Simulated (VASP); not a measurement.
# Cu36CO in VASP: further runs, part 2 of 2

VASP 6.6.1. The steps go on from the part before.

**3. Single point, PBE+D3(BJ)**

File INCAR:

```
SYSTEM = Cu36CO
PREC     = Accurate       ! precision mode
ENCUT    = 520            ! plane-wave cutoff, eV
EDIFF    = 1E-6           ! SCF threshold, eV
ISMEAR   = 0              ! smearing method
SIGMA    = 0.1            ! smearing width, eV
LREAL    = Auto         
LASPH    = .TRUE.         ! aspherical terms in the spheres
NELM     = 60             ! most SCF steps
ALGO     = Normal         ! electronic algorithm
ISIF     = 2              ! what is computed and relaxed
LWAVE    = .FALSE.        ! write WAVECAR
LCHARG   = .FALSE.        ! write CHGCAR
LDIPOL   = .TRUE.       
IDIPOL   = 3            
DIPOL    = 0.5 0.5 0.454
GGA      = PE             ! functional
IVDW     = 12             ! dispersion correction
NBANDS   = 228            ! bands
LUSENCCL = .FALSE.
```

File KPOINTS:

```
regular mesh
0
G
  4 4 1
  0 0 0
```

File POSCAR:

```
Cu36CO
1.0
    7.1267431371      0.0000000000      0.0000000000
   -1.7816857843      7.3460786802      0.0000000000
    0.0000000000      0.0000000000     27.4960786802
Cu C O
36 1 1
Direct
    0.3088235294      0.2352941176      0.3091349897
    0.8088235294      0.2352941176      0.3091349897
    0.6176470588      0.4705882353      0.3248507679
    0.1176470588      0.4705882353      0.3248507679
    0.9264705882      0.7058823529      0.3405665462
    0.4264705882      0.7058823529      0.3405665462
    0.2352941176      0.9411764706      0.3562823244
    0.7352941176      0.9411764706      0.3562823244
    0.5441176471      0.1764705882      0.3719981027
    0.0441176471      0.1764705882      0.3719981027
    0.8529411765      0.4117647059      0.3877138810
    0.3529411765      0.4117647059      0.3877138810
    0.1617647059      0.6470588235      0.4034296592
    0.6617647059      0.6470588235      0.4034296592
    0.4705882353      0.8823529412      0.4191454375
    0.9705882353      0.8823529412      0.4191454375
    0.7794117647      0.1176470588      0.4348612157
    0.2794117647      0.1176470588      0.4348612157
    0.0858722537      0.3522887269      0.4516956756
    0.5910837885      0.3520632314      0.4515079425
    0.3962449264      0.5869545719      0.4668620682
    0.8966323347      0.5847831939      0.4670302410
    0.7045145489      0.8184052428      0.4824343516
    0.2049294250      0.8206034851      0.4835721065
    0.0136840183      0.0557997938      0.4977017399
    0.5140972115      0.0561208654      0.4978866845
    0.3254136187      0.2997300370      0.5133826208
    0.8256290230      0.2975321324      0.5180511740
    0.6321522628      0.5282652578      0.5318209155
    0.1325655701      0.5289385596      0.5323239905
    0.9388293277      0.7607841259      0.5450866925
    0.4420703495      0.7613828244      0.5455432890
    0.2483237802     -0.0115624802      0.5627876027
    0.7492368881     -0.0038662142      0.5599937200
    0.5523560080      0.2263879686      0.5751138336
    0.0631757968      0.2246578025      0.5757878823
    0.2685310760      1.1433804848      0.6196227352
    0.2846102929      1.1719259827      0.6615626514
```

Potentials or basis: VASP PAW PBE potentials, release 64 (Cu, C, O).

Started as:

```sh
cat potpaw_PBE.64/Cu/POTCAR potpaw_PBE.64/C/POTCAR potpaw_PBE.64/O/POTCAR > POTCAR
mpirun -np 1 vasp_std > vasp.out
```

OUTCAR:

```text
SYSTEM = Cu36CO
   PREC = Accurate
   ENCUT = 520
   EDIFF = 1E-6
   ISMEAR = 0
   LREAL = Auto
   LASPH = .TRUE.
   NELM = 60
   ISIF = 2
   GGA = PE
   IVDW = 12
 IVDW          = 12

 ion  position               nearest neighbor table
   1  0.309  0.235  0.309-   7 2.52  10 2.52   3 2.52   4 2.52   9 2.52  12 2.52
   2  0.809  0.235  0.309-   8 2.52   9 2.52   4 2.52   3 2.52  10 2.52  11 2.52
   3  0.618  0.471  0.325-   1 2.52   5 2.52   6 2.52   2 2.52   9 2.52  14 2.52  12 2.52  11 2.52

[... 2515 lines left out ...]
  Total     -11.45586   -10.35262     0.63669    -1.14007     0.01729     0.10217
  in kB     -12.75031   -11.52241     0.70863    -1.26890     0.01924     0.11371
  external pressure =       -7.85 kB  Pullay stress =        0.00 kB

 VOLUME and BASIS-vectors are now :
 -----------------------------------------------------------------------------
  energy-cutoff  :      520.00
  volume of cell :     1439.52
      direct lattice vectors                 reciprocal lattice vectors
     7.126743137  0.000000000  0.000000000     0.140316549  0.034031762 -0.000000000
    -1.781685784  7.346078680  0.000000000     0.000000000  0.136127047  0.000000000
     0.000000000  0.000000000 27.496078680     0.000000000 -0.000000000  0.036368822

 POSITION                                       TOTAL-FORCE (eV/Angst)
 -----------------------------------------------------------------------------------
      1.78169      1.72849      8.50000        -0.002306      0.071031      0.415742
      5.34506      1.72849      8.50000        -0.003041      0.101106      0.368535
      3.56337      3.45698      8.93212         0.032098     -0.036065      0.043451
     -0.00000      3.45698      8.93212        -0.029602     -0.037275      0.044346
      5.34506      5.18547      9.36424        -0.012635      0.024028     -0.004201
      1.78169      5.18547      9.36424         0.001485      0.057547     -0.007454
[... 30 lines left out ...]
      1.65829      1.05328     17.03720        -0.011963     -0.096801     -0.651933
      1.72203      1.26298     18.19038         0.039291      0.122996      0.677502
 -----------------------------------------------------------------------------------
    total drift:                                0.003912     -0.013707      0.003385

  FREE ENERGIE OF THE ION-ELECTRON SYSTEM (eV)
  ---------------------------------------------------
  free  energy   TOTEN  =      -155.0393854877 eV

  energy  without entropy=     -155.0018911951  energy(sigma->0) =     -155.02063834

 vacuum level on the upper side and lower side of the slab         3.903         3.420
```

OSZICAR:

```text
N       E                     dE             d eps       ncg     rms          rms(c)
DAV:   1     0.390593428067E+04    0.39059E+04   -0.17102E+05  4560   0.208E+03
DAV:   2     0.417342634633E+03   -0.34886E+04   -0.34033E+04  4560   0.477E+02
DAV:   3    -0.976146212836E+02   -0.51496E+03   -0.48837E+03  5052   0.232E+02
[... 28 lines left out ...]
DAV:  32    -0.139347606270E+03   -0.97217E-05   -0.86466E-07  2868   0.760E-03    0.152E-03
DAV:  33    -0.139347609210E+03   -0.29399E-05   -0.28036E-07  2808   0.545E-03    0.882E-04
DAV:  34    -0.139347610747E+03   -0.15367E-05   -0.17707E-07  2672   0.273E-03    0.105E-03
DAV:  35    -0.139347612532E+03   -0.17852E-05   -0.13115E-07  2684   0.301E-03    0.577E-04
DAV:  36    -0.139347613334E+03   -0.80239E-06   -0.57061E-08  2720   0.207E-03
   1 F= -.15503939E+03 E0= -.15502064E+03  d E =-.374943E-01
```

stdout:

```text
Offloading initialized ...    1 GPUs detected
 POSCAR found type information on POSCAR CuC O
 POSCAR found :  3 types and      38 ions
 scaLAPACK will be used selectively (only on CPU)
 LDA part: xc-table for (Slater+PW92), standard interpolation
 POSCAR, INCAR and KPOINTS ok, starting setup
 FFT: planning ... GRIDC
 FFT: planning ... GRID_SOFT
 FFT: planning ... GRID
 WAVECAR not read
 entering main loop
```

Wall time 3.8 min (1 × NVIDIA H100 80GB with 1 thread of Intel Xeon 8481C, shared host); peak memory 3 GiB.

What came out:

* Free energy: -155.0394 eV
* Largest force: 0.690 eV/Å
* Band gap on the k mesh: zero (bands 203 and 204 overlap by 0.68 eV)
* Dispersion energy per atom: -0.413 eV

Forces in eV/Å, atoms in the order of the input:
```
Cu  -0.002  0.071  0.416
Cu  -0.003  0.101  0.369
Cu   0.032 -0.036  0.043
Cu  -0.030 -0.037  0.044
Cu  -0.013  0.024 -0.004
Cu   0.001  0.058 -0.007
Cu   0.013 -0.021 -0.200
Cu  -0.002 -0.017 -0.196
Cu   0.000 -0.131 -0.394
Cu  -0.006 -0.102 -0.356
Cu   0.007  0.010 -0.161
Cu   0.002 -0.012 -0.055
Cu  -0.007  0.096  0.028
Cu   0.013  0.038 -0.060
Cu  -0.024 -0.006 -0.036
Cu   0.009 -0.057 -0.060
Cu  -0.001  0.024  0.238
Cu   0.000 -0.005  0.187
Cu  -0.005 -0.005  0.001
Cu   0.002 -0.001  0.003
Cu  -0.002  0.001 -0.009
Cu   0.004  0.003 -0.001
Cu   0.007  0.005  0.001
Cu   0.000  0.010 -0.007
Cu   0.001  0.000  0.006
Cu   0.002  0.003  0.007
Cu   0.000 -0.004  0.006
Cu   0.004  0.000  0.001
Cu   0.003 -0.001  0.014
Cu   0.001  0.004  0.018
Cu   0.002 -0.005  0.025
Cu  -0.002 -0.006  0.022
Cu   0.001 -0.025 -0.009
Cu  -0.002 -0.004  0.027
Cu  -0.021 -0.005  0.049
Cu  -0.014  0.006  0.022
C   -0.012 -0.097 -0.652
O    0.039  0.123  0.678
```

With open d or f shells a metallic result of PBE can be an artefact of self-interaction; +U or a hybrid may open a gap.

**4. Single point, PBE+D3(BJ)**

File INCAR:

```
PREC = Accurate ; ENCUT = 520
EDIFF = 1E-6 ; ISMEAR = 0
SIGMA = 0.1 ; LREAL = Auto
LASPH = T ; NELM = 60
ALGO = Normal ; ISIF = 2
LWAVE = F ; LCHARG = F
LDIPOL = T ; IDIPOL = 3
DIPOL = 0.5 0.5 0.453 ; GGA = PE
IVDW = 12 ; NBANDS = 228
LUSENCCL = F
```

File KPOINTS:

```
regular mesh
0
Gamma
  4 4 1
```

File POSCAR:

```
Cu36CO
1.0
    7.1267431371      0.0000000000      0.0000000000
   -1.7816857843      7.3460786802      0.0000000000
    0.0000000000      0.0000000000     27.4960786802
Cu C O
36 1 1
Direct
    0.3088235294      0.2352941176      0.3091349897
    0.8088235294      0.2352941176      0.3091349897
    0.6176470588      0.4705882353      0.3248507679
    0.1176470588      0.4705882353      0.3248507679
    0.9264705882      0.7058823529      0.3405665462
    0.4264705882      0.7058823529      0.3405665462
    0.2352941176      0.9411764706      0.3562823244
    0.7352941176      0.9411764706      0.3562823244
    0.5441176471      0.1764705882      0.3719981027
    0.0441176471      0.1764705882      0.3719981027
    0.8529411765      0.4117647059      0.3877138810
    0.3529411765      0.4117647059      0.3877138810
    0.1617647059      0.6470588235      0.4034296592
    0.6617647059      0.6470588235      0.4034296592
    0.4705882353      0.8823529412      0.4191454375
    0.9705882353      0.8823529412      0.4191454375
    0.7794117647      0.1176470588      0.4348612157
    0.2794117647      0.1176470588      0.4348612157
    0.0878969450      0.3527482866      0.4511520325
    0.5888153270      0.3516727248      0.4515696064
    0.3967616725      0.5839642200      0.4674241829
    0.8978251825      0.5868992525      0.4680445668
    0.7081084137      0.8187537772      0.4830351866
    0.2051953775      0.8194502292      0.4819596567
    0.0143941302      0.0570588526      0.4972124836
    0.5104473675      0.0545274705      0.4984867934
    0.3241478804      0.2940535101      0.5162829610
    0.8232841418      0.2966926799      0.5159938773
    0.6329487113      0.5284839036      0.5320074462
    0.1337134821      0.5277965531      0.5311930786
    0.9393226001      0.7578867460      0.5489268591
    0.4437319700      0.7611100753      0.5450221455
    0.2460216212     -0.0081425368      0.5631956461
    0.7476747877     -0.0032049753      0.5598844502
    0.5554797086      0.2251637880      0.5746792781
    0.0562793526      0.2303419770      0.5740745925
    0.0803095370      0.8315158929      0.6103584635
    0.0688880710      0.7958729995      0.6516349622
```

Started as:

```sh
cat potpaw_PBE.64/Cu/POTCAR potpaw_PBE.64/C/POTCAR potpaw_PBE.64/O/POTCAR > POTCAR
mpirun -np 1 vasp_std > vasp.out
```

Run time: 3.5 min. Hardware: 1 × NVIDIA H100 80GB with 1 thread of Intel Xeon 8481C, shared host; peak memory 3 GiB.

Results (log left out):

```
Free energy                : -154.9682 eV
Largest force              : 0.749 eV/Å
Band gap on the k mesh     : zero (bands 203 and 204 overlap by 0.64 eV)
Dispersion energy per atom : -0.414 eV
```

Forces on the atoms (eV/Å):
```
Cu   0.003  0.079  0.386
Cu   0.000  0.084  0.381
Cu   0.006 -0.031  0.054
Cu  -0.006 -0.012  0.036
Cu   0.008  0.038 -0.009
Cu  -0.015  0.029  0.003
Cu   0.009 -0.024 -0.194
Cu   0.029 -0.008 -0.219
Cu  -0.029 -0.130 -0.378
Cu  -0.022 -0.174 -0.392
Cu  -0.039  0.056 -0.070
Cu   0.038  0.017 -0.099
Cu   0.015  0.041 -0.102
Cu   0.020  0.025 -0.013
Cu   0.072 -0.024  0.047
Cu  -0.014 -0.033 -0.018
Cu  -0.091  0.019  0.216
Cu   0.021  0.056  0.169
Cu   0.000  0.001  0.002
Cu  -0.002 -0.003  0.003
Cu   0.000  0.001 -0.004
Cu   0.001  0.000 -0.004
Cu   0.001  0.003  0.000
Cu  -0.001  0.003  0.004
Cu   0.003 -0.003  0.005
Cu   0.000  0.002 -0.002
Cu   0.000 -0.001  0.002
Cu  -0.002 -0.001 -0.002
Cu   0.001  0.000  0.014
Cu   0.000  0.002  0.013
Cu  -0.017 -0.015 -0.013
Cu  -0.002 -0.006  0.025
Cu   0.017  0.016 -0.001
Cu   0.000 -0.007  0.024
Cu   0.000  0.006  0.034
Cu   0.002  0.005  0.034
C    0.003  0.161 -0.660
O   -0.008 -0.170  0.730
```

Levels at points of the mesh, in eV from the Fermi level:
```tsv
k point	band 201	band 202	band 203	band 204	band 205	band 206
(0.00, 0.00, 0.00)	-0.62	-0.35	-0.27	-0.12	-0.01	0.06
(0.50, 0.00, 0.00)	-0.31	-0.23	0.22	0.30	0.41	0.70
(0.00, 0.50, 0.00)	-0.48	-0.44	-0.31	-0.26	0.01	0.14
(0.50, 0.50, 0.00)	-0.20	-0.05	0.05	0.46	0.52	0.64
```

With open d or f shells a metallic result of PBE can be an artefact of self-interaction; +U or a hybrid may open a gap.

**5. Overview**

```csv
cell,gap on the mesh (eV),largest force (eV/Å)
"as given, atomic positions A",none,0.86
"as given, atomic positions B",none,0.69
"as given, atomic positions C",none,0.75
```

Alike in all rows: task single point; level PBE+D3(BJ); potentials or basis VASP PAW PBE potentials, release 64 (Cu, C, O); no spin polarisation; k mesh 4 × 4 × 1; cutoff (eV) 520; smearing gaussian 0.1 eV.

Absolute energies hang on the potentials; compare differences alone.
